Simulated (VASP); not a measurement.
# BaTiO3 (Pm-3m) in VASP: notebook, part 2 of 2

VASP 6.6.1. Earlier steps stand in the parts before.

### Step 3. Single point, PBE

Input file INCAR:

```
SYSTEM = BaTiO3
  PREC = Accurate
  ENCUT = 600
  EDIFF = 1E-6
  ISMEAR = 0
  SIGMA = 0.02
  LREAL = .FALSE.
  LASPH = .TRUE.
  NELM = 120
  ALGO = Normal
  ISIF = 2
  LWAVE = .FALSE.
  LCHARG = .FALSE.
  GGA = PE
  NBANDS = 28
  GGA_COMPAT = .FALSE.
```

Input file KPOINTS:

```
regular mesh
0
G
  8 8 8
  0 0 0
```

Input file POSCAR:

```
BaTiO3
1.0
    4.0193183014      0.0000000000      0.0000000000
    0.0000000000      4.0193183014      0.0000000000
    0.0000000000      0.0000000000      4.0193183014
Ba Ti O
1 1 3
Direct
    0.5000000000      0.5000000000      0.5000000000
    0.0000000000      0.0000000000      0.0000000000
    0.5000000000      0.0000000000      0.0000000000
    0.0000000000      0.5000000000      0.0000000000
    0.0000000000      0.0000000000      0.5000000000
```

Potentials or basis: VASP PAW PBE potentials, release 64 (Ba_sv, Ti_sv, O).

Started as:

```bash
cat potpaw_PBE.64/Ba_sv/POTCAR potpaw_PBE.64/Ti_sv/POTCAR potpaw_PBE.64/O/POTCAR > POTCAR
mpirun -np 1 vasp_std > vasp.out
```

OUTCAR:

```text
SYSTEM = BaTiO3
   PREC = Accurate
   ENCUT = 600
   EDIFF = 1E-6
   ISMEAR = 0
   LREAL = .FALSE.
   LASPH = .TRUE.
   NELM = 120
   ISIF = 2
   GGA = PE

 ion  position               nearest neighbor table
   1  0.500  0.500  0.500-   3 2.84   4 2.84   5 2.84   3 2.84   4 2.84   3 2.84   5 2.84   3 2.84
                             4 2.84   5 2.84   4 2.84   5 2.84   2 3.48   2 3.48   2 3.48   2 3.48
   2  0.000  0.000  0.000-   3 2.01   4 2.01   5 2.01   5 2.01   4 2.01   3 2.01   1 3.48   1 3.48
                             1 3.48   1 3.48   1 3.48   1 3.48   1 3.48   1 3.48
   3  0.500  0.000  0.000-   2 2.01   2 2.01   1 2.84   1 2.84   1 2.84   1 2.84
   4  0.000  0.500  0.000-   2 2.01   2 2.01   1 2.84   1 2.84   1 2.84   1 2.84
   5  0.000  0.000  0.500-   2 2.01   2 2.01   1 2.84   1 2.84   1 2.84   1 2.84

  LATTYP: Found a simple cubic cell.
 ALAT       =     4.0193183014

  Lattice vectors:

 A1 = (   4.0193183014,   0.0000000000,   0.0000000000)
 A2 = (   0.0000000000,   4.0193183014,   0.0000000000)
 A3 = (   0.0000000000,   0.0000000000,   4.0193183014)

Analysis of symmetry for initial positions (statically):
=====================================================================
 Subroutine PRICEL returns:
 Original cell was already a primitive cell.

 Routine SETGRP: Setting up the symmetry group for a
 simple cubic supercell.

 Subroutine GETGRP returns: Found 48 space group operations
 (whereof 48 operations were pure point group operations)
 out of a pool of 48 trial point group operations.

The static configuration has the point symmetry O_h .

Analysis of symmetry for dynamics (positions and initial velocities):
=====================================================================
 Subroutine PRICEL returns:
 Original cell was already a primitive cell.

 Routine SETGRP: Setting up the symmetry group for a
 simple cubic supercell.

 Subroutine GETGRP returns: Found 48 space group operations
 (whereof 48 operations were pure point group operations)
 out of a pool of 48 trial point group operations.

The dynamic configuration has the point symmetry O_h .

 Subroutine INISYM returns: Found 48 space group operations
 (whereof 48 operations are pure point group operations),
 and found     1 'primitive' translations

----------------------------------------------------------------------------------------

                                     Primitive cell

  volume of cell :      64.9318

  direct lattice vectors                    reciprocal lattice vectors
     4.019318301  0.000000000  0.000000000     0.248798409  0.000000000  0.000000000
     0.000000000  4.019318301  0.000000000     0.000000000  0.248798409  0.000000000
     0.000000000  0.000000000  4.019318301     0.000000000  0.000000000  0.248798409

  length of vectors
     4.019318301  4.019318301  4.019318301     0.248798409  0.248798409  0.248798409

  position of ions in fractional coordinates (direct lattice)
     0.500000000  0.500000000  0.500000000
     0.000000000  0.000000000  0.000000000
     0.500000000  0.000000000  0.000000000
     0.000000000  0.500000000  0.000000000
     0.000000000  0.000000000  0.500000000

  ion indices of the primitive-cell ions
   primitive index   ion index
[... 21 lines left out ...]
  Length of vectors
     0.031099801  0.031099801  0.031099801

  Shift w.r.t. Gamma in fractional coordinates (k-lattice)
     0.000000000  0.000000000  0.000000000

 Subroutine IBZKPT returns following result:
 ===========================================

 Found     35 irreducible k-points:

 Following reciprocal coordinates:
            Coordinates               Weight
  0.000000  0.000000  0.000000      1.000000
  0.125000  0.000000  0.000000      6.000000
  0.250000  0.000000  0.000000      6.000000
  0.375000  0.000000  0.000000      6.000000
  0.500000  0.000000  0.000000      3.000000
  0.125000  0.125000  0.000000     12.000000
[... 16 lines left out ...]
  0.375000  0.375000  0.125000     24.000000
  0.500000  0.375000  0.125000     24.000000
 [... further k-points ...]
   k-points           NKPTS =     35   k-points in BZ     NKDIM =     35   number of bands    NBANDS=     28
   number of dos      NEDOS =    301   number of ions     NIONS =      5
   total plane-waves  NPLWV =  32768
   dimension x,y,z NGX =    32 NGY =   32 NGZ =   32
   dimension x,y,z NGXF=    64 NGYF=   64 NGZF=   64
   ions per type =               1   1   3
   NGX,Y,Z   is equivalent  to a cutoff of  13.24, 13.24, 13.24 a.u.
   NGXF,Y,Z  is equivalent  to a cutoff of  26.47, 26.47, 26.47 a.u.
 SYSTEM =  BaTiO3
   PREC   = accura    normal or accurate (medium, high low for compatibility)
   ISTART =      0    job   : 0-new  1-cont  2-samecut
   ICHARG =      2    charge: 1-file 2-atom 10-const
   ISPIN  =      1    spin polarized calculation?
   LNONCOLLINEAR =      F non collinear calculations
   LSORBIT =      F    spin-orbit coupling
   LASPH  =      T    aspherical Exc in radial PAW
   ENCUT  =  600.0 eV  44.10 Ry    6.64 a.u.   8.03  8.03  8.03*2*pi/ulx,y,z
   NELM   =    120;   NELMIN=  2; NELMDL= -5     # of ELM steps
   EDIFF  = 0.1E-05   stopping-criterion for ELM
   LREAL  =      F    real-space projection
   EDIFFG = 0.1E-04   stopping-criterion for IOM
   NSW    =      0    number of steps for IOM
   IBRION =     -1    ionic relax: 0-MD 1-quasi-New 2-CG
   NFREE  =      0    steps in history (QN), initial steepest desc. (CG)
   ISIF   =      2    stress and relaxation
   ISYM   =      2    0-nonsym 1-usesym 2-fastsym
   POTIM  = 0.5000    time-step for ionic-motion
   TEBEG  =    0.0;   TEEND  =   0.0 temperature during run
   PSTRESS=    0.0 pullay stress
   NELECT =      40.0000    total number of electrons
   NUPDOWN=      -1.0000    fix difference up-down
   EMIN   =  10.00;   EMAX   =-10.00  energy-range for DOS
   EFERMI =   0.00;   METHOD = LEGACY
   ISMEAR =     0;   SIGMA  =   0.02  broadening in eV -4-tet -1-fermi 0-gaus
   EFERMI_NEDOS =   21; number of points for ismear=-14 and -15
   IALGO  =     38    algorithm
   IMIX   =      4    mixing-type and parameters
     AMIX     =   0.40;   BMIX     =  1.00
     AMIX_MAG =   1.60;   BMIX_MAG =  1.00
  volume/ion in A,a.u.               =      12.99        87.64
  Fermi-wavevector in a.u.,A,eV,Ry     =   1.392972  2.632336 26.400355  1.940371
  Thomas-Fermi vector in A             =   2.516663
   LORBIT       =      0    0 simple, 1 ext, 2 COOP (PROOUT), +10 PAW based schemes
   GGA     = PE    functional components
   LHFCALC =     F    Hartree Fock is set to
   AEXX    =    0.0000 exact exchange contribution
   IVDW    =     0    specifies the selected vdW correction
   LEPSILON=     F    determine dielectric tensor
   LRPA    =     F    only Hartree local field effects (RPA)
 non-spin polarized calculation
 Gauss-broadening in eV      SIGMA  =   0.02
  energy-cutoff  :      600.00
  volume of cell :       64.93
 maximum number of plane-waves:      2216
   NGX = 17   NGY = 17   NGZ = 17

 number of electron      40.0000005 magnetization

 Free energy of the ion-electron system (eV)
  ---------------------------------------------------
  ext. energy  EPLUGINS =         0.00000000
  ---------------------------------------------------
  free energy    TOTEN  =       -39.98843342 eV

  energy without entropy =      -39.98843342  energy(sigma->0) =      -39.98843342

 E-fermi :   3.9811     XC(G=0): -11.1937

 val. band max:        3.7355398249   @ k =   0.5000   0.5000   0.5000
 cond. band min:       5.4571029902   @ k =   0.0000   0.0000   0.0000
 fundamental gap:      1.7215631653
 Fermi energy:         3.9810623134

 k-point     1 :       0.0000    0.0000    0.0000
  band No.  band energies     occupation
      1     -52.9532      2.00000
      2     -29.1579      2.00000
      3     -29.1579      2.00000
      4     -29.1579      2.00000
      5     -21.1060      2.00000
      6     -13.1287      2.00000
[... 733 lines left out ...]
     27      11.8668      0.00000
     28      12.6608      0.00000

 [... further k-points ...]
[... 5 lines left out ...]
  --------------------------------------------------------------------------------------
  -------------------------------------------------------------------------------------
  Total        0.6195117      0.6195117      0.6195117     -0.0000000     -0.0000000      0.0000000
  in kB       15.2863191     15.2863191     15.2863191     -0.0000000     -0.0000000      0.0000000
  external PRESSURE =      15.2863191 kB  Pullay stress =       0.0000000 kB

 VOLUME and BASIS-vectors are now :
 -----------------------------------------------------------------------------
  energy-cutoff  :      600.00
  volume of cell :       64.93
      direct lattice vectors                 reciprocal lattice vectors
     4.019318301  0.000000000  0.000000000     0.248798409  0.000000000  0.000000000
     0.000000000  4.019318301  0.000000000     0.000000000  0.248798409  0.000000000
     0.000000000  0.000000000  4.019318301     0.000000000  0.000000000  0.248798409

 POSITION                                       TOTAL-FORCE (eV/Angst)
 -----------------------------------------------------------------------------------
      2.00966      2.00966      2.00966         0.000000      0.000000      0.000000
      0.00000      0.00000      0.00000         0.000000      0.000000      0.000000
      2.00966      0.00000      0.00000         0.000000      0.000000      0.000000
      0.00000      2.00966      0.00000         0.000000      0.000000      0.000000
      0.00000      0.00000      2.00966         0.000000      0.000000      0.000000
 -----------------------------------------------------------------------------------
    total drift:                                0.000000      0.000000     -0.000000

  FREE ENERGIE OF THE ION-ELECTRON SYSTEM (eV)
  ---------------------------------------------------
  free  energy   TOTEN  =       -39.9884334219 eV

  energy  without entropy=      -39.9884334219  energy(sigma->0) =      -39.98843342
```

OSZICAR:

```text
N       E                     dE             d eps       ncg     rms          rms(c)
DAV:   1     0.456895499812E+03    0.45690E+03   -0.22154E+04  1960   0.168E+03
DAV:   2    -0.277266018424E+01   -0.45967E+03   -0.43680E+03  2208   0.438E+02
DAV:   3    -0.485048138119E+02   -0.45732E+02   -0.45227E+02  2264   0.141E+02
DAV:   4    -0.510101023916E+02   -0.25053E+01   -0.24997E+01  3104   0.295E+01
DAV:   5    -0.510507168400E+02   -0.40614E-01   -0.40598E-01  2444   0.363E+00    0.226E+01
DAV:   6    -0.401912379495E+02    0.10859E+02   -0.58601E+01  2800   0.655E+01    0.986E+00
DAV:   7    -0.401659099867E+02    0.25328E-01   -0.10418E+01  2620   0.230E+01    0.648E+00
DAV:   8    -0.399842671654E+02    0.18164E+00   -0.62598E-01  2416   0.697E+00    0.341E+00
DAV:   9    -0.400189442279E+02   -0.34677E-01   -0.36669E-01  2760   0.513E+00    0.161E+00
DAV:  10    -0.399923485161E+02    0.26596E-01   -0.17115E-01  2260   0.426E+00    0.539E-01
DAV:  11    -0.399884760389E+02    0.38725E-02   -0.18484E-02  2600   0.887E-01    0.147E-01
DAV:  12    -0.399887535360E+02   -0.27750E-03   -0.24831E-03  2464   0.463E-01    0.156E-01
DAV:  13    -0.399884306597E+02    0.32288E-03   -0.10126E-03  2424   0.331E-01    0.211E-02
DAV:  14    -0.399884326706E+02   -0.20110E-05   -0.33178E-05  2468   0.396E-02    0.913E-03
DAV:  15    -0.399884334219E+02   -0.75122E-06   -0.41092E-06  2228   0.154E-02
   1 F= -.39988433E+02 E0= -.39988433E+02  d E =-.234814E-69
```

It took 44 s on 1 thread of Intel Xeon (Emerald Rapids), shared host; peak memory 0.23 GiB.

Results:

| Property | Result |
| --- | --- |
| Free energy | -39.9884 eV |
| Pressure | 1.5 GPa |
| Band gap on the k mesh | 1.72 eV (least direct gap 1.88 eV) |

Levels at points of the mesh, in eV from the valence-band top:
```
           k point  band 17  band 18  band 19  band 20  band 21  band 22  band 23  band 24
(0.00, 0.00, 0.00)    -1.07    -0.16    -0.16    -0.16     1.72     1.72     1.72     3.82
(0.50, 0.00, 0.00)    -1.81    -1.81    -0.71    -0.71     1.87     3.42     3.42     3.82
(0.50, 0.50, 0.00)    -1.72    -0.88    -0.88    -0.09     3.43     3.43     3.84     4.65
(0.50, 0.50, 0.50)    -2.41     0.00     0.00     0.00     4.08     4.08     4.08     6.67
```

Caveat: spin-orbit coupling is left out, which moves the levels of the heavy elements.
